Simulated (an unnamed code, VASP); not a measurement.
Two plane-wave programs on GaAs

```
Ga As
1.0
     0.02512    2.87675    2.87675
     2.87675    0.02512    2.87675
     2.87675    2.87675    0.02512
Ga As
1 1
Cartesian
  0.0032 0.0032 0.0032
  1.4415 1.4415 1.4415
```

Alike in both runs: functional PBE; k mesh 8 × 8 × 8; occupations gaussian, width 0.01 eV; no spin polarisation.

The unnamed code relaxed the structure, and its values are those at the end. VASP's run is a single point on that final structure, the one shown.

|  | VASP | unnamed code |
| --- | --- | --- |
| version | VASP 6.6.1 | unnamed code |
| potentials or method | VASP PAW PBE potentials, release 64 (Ga_d, As) | scalar-relativistic, plane waves, PAW |
| plane-wave cutoff (eV) | 520 | 420 |
| valence electrons in the cell | 18 | 28 |

|  | VASP | unnamed code | unnamed code less VASP |
| --- | --- | --- | --- |
| pressure (GPa) | 0.7 | 0.5 | -0.16 |

VASP's potentials hold 18 valence electrons a cell and the unnamed code's 28, so a difference there can come from the potentials and not from the codes. The unnamed code's warnings: stress scf threshold loose.

Time and hardware:

- unnamed code: 1.9 s of wall time on 8 threads of an Intel Xeon Platinum 8375C (Ice Lake), started by `dft run input.yaml --threads 8 --pin off --max-ram 16384MiB --backend cpu --events-out ev --progress --plain --runs-dir out`.

Each run was timed once on a shared host, so it is rough. The unnamed code's time covers its whole relaxation, of 4 steps. The unnamed code was a development build. These times show the scale of the cost.
